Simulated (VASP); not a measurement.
# Nb (Im-3m) in VASP: notebook

The runs below take Nb through relaxation of volume and atoms at fixed shape, single point, with PBEsol.

Program: VASP 6.6.1. These are calculated values, not measurements. Logs are shortened: lines on timing, memory, paths and dates and some standing lists are left out, and cuts for length are marked.

**1. The cell of the first run**

It takes space group Im-3m (No. 229, cubic). The conventional cell has a = 3.328 Å, b = 3.328 Å, c = 3.328 Å, α = 90.00°, β = 90.00°, γ = 90.00°. Nb (site symmetry m-3m) has 14 Nb at 2.88 to 3.33 Å within 3.8 Å.

**2. Relaxation of volume and atoms at fixed shape, PBEsol**

INCAR reads:

```
PREC = Accurate
ENCUT = 500
EDIFF = 1E-7
ISMEAR = 1
SIGMA = 0.05
LREAL = F
LASPH = T
NELM = 120
ALGO = Normal
ISIF = 8
LWAVE = F
LCHARG = F
GGA = PS
IBRION = 2
NSW = 80
EDIFFG = -0.01
GGA_COMPAT = F
NELMIN = 4
```

KPOINTS reads:

```
Automatic mesh
0
Gamma
  10 10 10
```

POSCAR reads:

```
Nb
1.0
    2.8820460000      0.0000000000      0.0000000000
   -0.9606819699      2.7172190377      0.0000000000
   -0.9606819699     -1.3586094550      2.3531807511
Nb
1
Direct
    0.0000000000      0.0000000000      0.0000000000
```

Potentials or basis: VASP PAW PBE potentials, release 64 (Nb_sv).

Command:

```
$ cat potpaw_PBE.64/Nb_sv/POTCAR > POTCAR
$ mpirun -np 1 vasp_std > vasp.out
```

OUTCAR:

```text
PREC = Accurate
   ENCUT = 500
   EDIFF = 1E-7
   ISMEAR = 1
   LREAL = F
   LASPH = T
   NELM = 120
   ISIF = 8
   GGA = PS
   IBRION = 2
   NSW = 80
   EDIFFG = -0.01
   NELMIN = 4

 ion  position               nearest neighbor table
   1  0.000  0.000  0.000-

  LATTYP: Found a body centered cubic cell.
 ALAT       =     3.3279000678

  Lattice vectors:

 A1 = (   2.8820460000,   0.0000000000,   0.0000000000)
 A2 = (  -0.9606819699,   2.7172190377,   0.0000000000)
 A3 = (  -0.9606819699,  -1.3586094550,   2.3531807511)

Analysis of symmetry for initial positions (statically):
=====================================================================
 Subroutine PRICEL returns:
 Original cell was already a primitive cell.

 Routine SETGRP: Setting up the symmetry group for a
 body centered cubic supercell.

 Subroutine GETGRP returns: Found 48 space group operations
 (whereof 48 operations were pure point group operations)
 out of a pool of 48 trial point group operations.

The static configuration has the point symmetry O_h .

Analysis of symmetry for dynamics (positions and initial velocities):
=====================================================================
 Subroutine PRICEL returns:
 Original cell was already a primitive cell.

 Routine SETGRP: Setting up the symmetry group for a
 body centered cubic supercell.

 Subroutine GETGRP returns: Found 48 space group operations
 (whereof 48 operations were pure point group operations)
 out of a pool of 48 trial point group operations.

The dynamic configuration has the point symmetry O_h .

 Subroutine INISYM returns: Found 48 space group operations
 (whereof 48 operations are pure point group operations),
 and found     1 'primitive' translations

----------------------------------------------------------------------------------------

                                     Primitive cell

  volume of cell :      18.4281

  direct lattice vectors                    reciprocal lattice vectors
     2.882046000  0.000000000  0.000000000     0.346975725  0.122674440  0.212478356
    -0.960681970  2.717219038  0.000000000     0.000000000  0.368023331  0.212478356
    -0.960681970 -1.358609455  2.353180751     0.000000000  0.000000000  0.424956731

  length of vectors
     2.882046000  2.882046000  2.882046000     0.424956731  0.424956731  0.424956731

  position of ions in fractional coordinates (direct lattice)
     0.000000000  0.000000000  0.000000000

  ion indices of the primitive-cell ions
   primitive index   ion index
                 1           1

----------------------------------------------------------------------------------------

 KPOINTS: Automatic mesh

Automatic generation of k-mesh.
 Grid dimensions read from file:
 generate k-points for:   10   10   10

 Generating k-lattice:

  Cartesian coordinates                     Fractional coordinates (reciprocal lattice)
     0.034697572  0.012267444  0.021247836     0.100000000  0.000000000  0.000000000
     0.000000000  0.036802333  0.021247836     0.000000000  0.100000000  0.000000000
     0.000000000  0.000000000  0.042495673     0.000000000  0.000000000  0.100000000

  Length of vectors
     0.042495673  0.042495673  0.042495673

  Shift w.r.t. Gamma in fractional coordinates (k-lattice)
     0.000000000  0.000000000  0.000000000

 Subroutine IBZKPT returns following result:
 ===========================================

 Found     47 irreducible k-points:

 Following reciprocal coordinates:
            Coordinates               Weight
  0.000000  0.000000  0.000000      1.000000
  0.100000 -0.000000  0.000000     12.000000
  0.200000 -0.000000  0.000000     12.000000
  0.300000  0.000000  0.000000     12.000000
  0.400000  0.000000  0.000000     12.000000
  0.500000  0.000000  0.000000      6.000000
[... 16 lines left out ...]
  0.300000  0.300000  0.100000      8.000000
 -0.300000  0.300000  0.100000     24.000000
 [... further k-points ...]
   k-points           NKPTS =     47   k-points in BZ     NKDIM =     47   number of bands    NBANDS=     10
   number of dos      NEDOS =    301   number of ions     NIONS =      1
   total plane-waves  NPLWV =  13824
   dimension x,y,z NGX =    24 NGY =   24 NGZ =   24
   dimension x,y,z NGXF=    48 NGYF=   48 NGZF=   48
   ions per type =               1
   NGX,Y,Z   is equivalent  to a cutoff of  13.84, 13.84, 13.84 a.u.
   NGXF,Y,Z  is equivalent  to a cutoff of  27.69, 27.69, 27.69 a.u.
 SYSTEM =  unknown system
   PREC   = accura    normal or accurate (medium, high low for compatibility)
   ISTART =      0    job   : 0-new  1-cont  2-samecut
   ICHARG =      2    charge: 1-file 2-atom 10-const
   ISPIN  =      1    spin polarized calculation?
   LNONCOLLINEAR =      F non collinear calculations
   LSORBIT =      F    spin-orbit coupling
   LASPH  =      T    aspherical Exc in radial PAW
   ENCUT  =  500.0 eV  36.75 Ry    6.06 a.u.   5.25  5.25  5.25*2*pi/ulx,y,z
   NELM   =    120;   NELMIN=  4; NELMDL= -5     # of ELM steps
   EDIFF  = 0.1E-06   stopping-criterion for ELM
   LREAL  =      F    real-space projection
   EDIFFG = -.1E-01   stopping-criterion for IOM
   NSW    =     80    number of steps for IOM
   IBRION =      2    ionic relax: 0-MD 1-quasi-New 2-CG
   NFREE  =      1    steps in history (QN), initial steepest desc. (CG)
   ISIF   =      8    stress and relaxation
   ISYM   =      2    0-nonsym 1-usesym 2-fastsym
   POTIM  = 0.5000    time-step for ionic-motion
   TEBEG  =    0.0;   TEEND  =   0.0 temperature during run
   PSTRESS=    0.0 pullay stress
   NELECT =      13.0000    total number of electrons
   NUPDOWN=      -1.0000    fix difference up-down
   EMIN   =  10.00;   EMAX   =-10.00  energy-range for DOS
   EFERMI =   0.00;   METHOD = LEGACY
   ISMEAR =     1;   SIGMA  =   0.05  broadening in eV -4-tet -1-fermi 0-gaus
   EFERMI_NEDOS =   21; number of points for ismear=-14 and -15
   IALGO  =     38    algorithm
   IMIX   =      4    mixing-type and parameters
     AMIX     =   0.40;   BMIX     =  1.00
     AMIX_MAG =   1.60;   BMIX_MAG =  1.00
  volume/ion in A,a.u.               =      18.43       124.36
  Fermi-wavevector in a.u.,A,eV,Ry     =   1.457345  2.753982 28.896789  2.123854
  Thomas-Fermi vector in A             =   2.574157
   LORBIT       =      0    0 simple, 1 ext, 2 COOP (PROOUT), +10 PAW based schemes
   GGA     = PS    functional components
   LHFCALC =     F    Hartree Fock is set to
   AEXX    =    0.0000 exact exchange contribution
   IVDW    =     0    specifies the selected vdW correction
   LEPSILON=     F    determine dielectric tensor
   LRPA    =     F    only Hartree local field effects (RPA)
 conjugate gradient relaxation of ions
 non-spin polarized calculation
 Methfessel and Paxton  Order N= 1 SIGMA  =   0.05
  energy-cutoff  :      500.00
  volume of cell :       18.43
 maximum number of plane-waves:       478
 NGX is ok and might be reduce to    24

--------------------------------------- Ionic step        1  -------------------------------------------

 number of electron      12.9999999 magnetization

 Free energy of the ion-electron system (eV)
  ---------------------------------------------------
  ext. energy  EPLUGINS =         0.00000000
  ---------------------------------------------------
  free energy    TOTEN  =       -10.90386303 eV

  energy without entropy =      -10.90438584  energy(sigma->0) =      -10.90403730

------------------------ aborting loop because EDIFF is reached ----------------------------------------

  FORCE on cell =-STRESS in cart. coord.  units (eV):
  Direction    XX          YY          ZZ          XY          YZ          ZX
  --------------------------------------------------------------------------------------
  -------------------------------------------------------------------------------------
  Total       -0.9890934     -0.9890934     -0.9890934     -0.0000000     -0.0000000     -0.0000000
  in kB      -85.9937769    -85.9937776    -85.9937803     -0.0000010     -0.0000023     -0.0000016
  external PRESSURE =     -85.9937783 kB  Pullay stress =       0.0000000 kB
[... 90 lines left out ...]
  energy  without entropy=      -10.9285645387  energy(sigma->0) =      -10.92836101

--------------------------------------- Ionic step        4  -------------------------------------------

 number of electron      13.0000001 magnetization

 Free energy of the ion-electron system (eV)
  ---------------------------------------------------
  ext. energy  EPLUGINS =         0.00000000
  ---------------------------------------------------
  free energy    TOTEN  =       -10.92826133 eV

  energy without entropy =      -10.92853139  energy(sigma->0) =      -10.92835135

 E-fermi :  11.4238     XC(G=0): -12.7725

 val. band max:       11.4003292087   @ k =   0.3000   0.2000   0.1000
 cond. band min:      11.4557898900   @ k =  -0.2000   0.2000   0.1000
 fundamental gap:      0.0554606813
 Fermi energy:        11.4238147506

 k-point     1 :       0.0000    0.0000    0.0000
  band No.  band energies     occupation
      1     -42.8020      2.00000
      2     -18.0559      2.00000
      3     -18.0559      2.00000
      4     -18.0559      2.00000
      5       5.4109      2.00000
      6      11.7890     -0.00000
      7      11.7890     -0.00000
      8      11.7890     -0.00000
      9      14.7926      0.00000
     10      14.7926      0.00000
[... 287 lines left out ...]
 k-point    24 :      -0.3000    0.3000    0.1000
  band No.  band energies     occupation
      1     -42.6016      2.00000
      2     -19.0370      2.00000
      3     -18.4184      2.00000
      4     -18.1761      2.00000
      5       8.0710      2.00000
      6      10.7016      2.00000
      7      11.1366      2.00000
      8      13.5738      0.00000
      9      15.0041      0.00000
     10      15.7916      0.00000

 [... further k-points ...]

------------------------ aborting loop because EDIFF is reached ----------------------------------------

  FORCE on cell =-STRESS in cart. coord.  units (eV):
  Direction    XX          YY          ZZ          XY          YZ          ZX
  --------------------------------------------------------------------------------------
  -------------------------------------------------------------------------------------
  Total        0.0078051      0.0078051      0.0078051      0.0000000      0.0000000      0.0000000
  in kB        0.7135912      0.7135912      0.7135913      0.0000000      0.0000000      0.0000000
  external PRESSURE =       0.7135912 kB  Pullay stress =       0.0000000 kB
[... 16 lines left out ...]
  FREE ENERGIE OF THE ION-ELECTRON SYSTEM (eV)
  ---------------------------------------------------
  free  energy   TOTEN  =       -10.9282613340 eV

  energy  without entropy=      -10.9285313878  energy(sigma->0) =      -10.92835135

 reached required accuracy - stopping structural energy minimisation
```

It took 21 s on 1 thread of Intel Xeon 8481C, shared host; peak memory 0.15 GiB.

What came out:

- Free energy: -10.9283 eV
- Relaxed volume: 17.52 Å³/atom
- Relaxed cell: a = 2.834 Å, b = 2.834 Å, c = 2.834 Å, α = 109.47°, β = 109.47°, γ = 109.47°
- Space group after relaxing (to 0.1 Å): Im-3m (No. 229)
- Energy gained by relaxing: 24.4 meV/atom
- Ionic steps: 4
- Pressure after relaxing: 0.1 GPa
- Band gap on the k mesh: zero (an odd number of electrons rules out a gap without spin polarisation)

The path:
```csv
step,energy change (eV),largest force (eV/Å),pressure (GPa),volume (Å³)
1,0.0000,0.0000,-8.60,18.43
2,0.0606,0.0000,17.74,15.91
3,-0.0244,0.0000,-0.11,17.54
4,-0.0244,0.0000,0.07,17.52
```

Final structure:
```
Nb
1.0
     2.83413    0.00000    0.00000
    -0.94471    2.67205    0.00000
    -0.94471   -1.33602    2.31406
Nb
1
Cartesian
  -0.9447 2.6720 0.0000
```

Caveat: the PAW data sets were made with another functional, which shifts forces and pressure a little.

**3. Single point, PBEsol**

This run uses another cell than the first one, of 17.54 Å³/atom.

INCAR reads:

```
SYSTEM = Nb
ALGO = Normal ; EDIFF = 1E-6
ENCUT = 500 ; GGA = PS
GGA_COMPAT = .FALSE. ; ISIF = 2
ISMEAR = 1 ; LASPH = .TRUE.
LCHARG = .FALSE. ; LREAL = .FALSE.
LWAVE = .FALSE. ; NBANDS = 12
NELM = 120 ; PREC = Accurate
SIGMA = 0.05
```

KPOINTS reads:

```
k-points
0
G
  10 10 10
  0 0 0
```

POSCAR reads:

```
Nb
1.0
    2.8351064578     -0.0000000157     -0.0000000272
   -0.9450354711      2.6729640075     -0.0000000272
   -0.9450354711     -1.3364819645      2.3148547566
Nb
1
Direct
    0.0000000000      0.0000000000      0.0000000000
```

Potentials or basis: VASP PAW PBE potentials, release 64 (Nb_sv).

Command:

```
$ cat potpaw_PBE.64/Nb_sv/POTCAR > POTCAR
$ mpirun -np 1 vasp_std > vasp.out
```

It took 11 s on 1 thread of Intel Xeon 8481C, shared host; peak memory 0.14 GiB.

The run converged. Its results:

| Item | Value |
| --- | --- |
| Free energy | -10.9272 eV |
| Pressure | -0.1 GPa |
| Band gap on the k mesh | zero (an odd number of electrons rules out a gap without spin polarisation) |

Levels at points of the mesh, in eV from the Fermi level:
```csv
k point,band 3,band 4,band 5,band 6,band 7,band 8,band 9,band 10
"(0.00, 0.00, 0.00)",-29.48,-29.48,-6.01,0.37,0.37,0.37,3.37,3.37
"(0.50, 0.00, 0.00)",-29.95,-29.50,-3.84,-1.74,2.42,3.42,4.12,6.64
"(0.50, 0.50, 0.50)",-30.49,-30.49,-3.88,-3.88,5.83,5.83,5.83,9.28
```

Caveat: the PAW data sets were made with another functional, which shifts forces and pressure a little.

The gap in the log of VASP goes by the Fermi energy; the results here count the filled bands.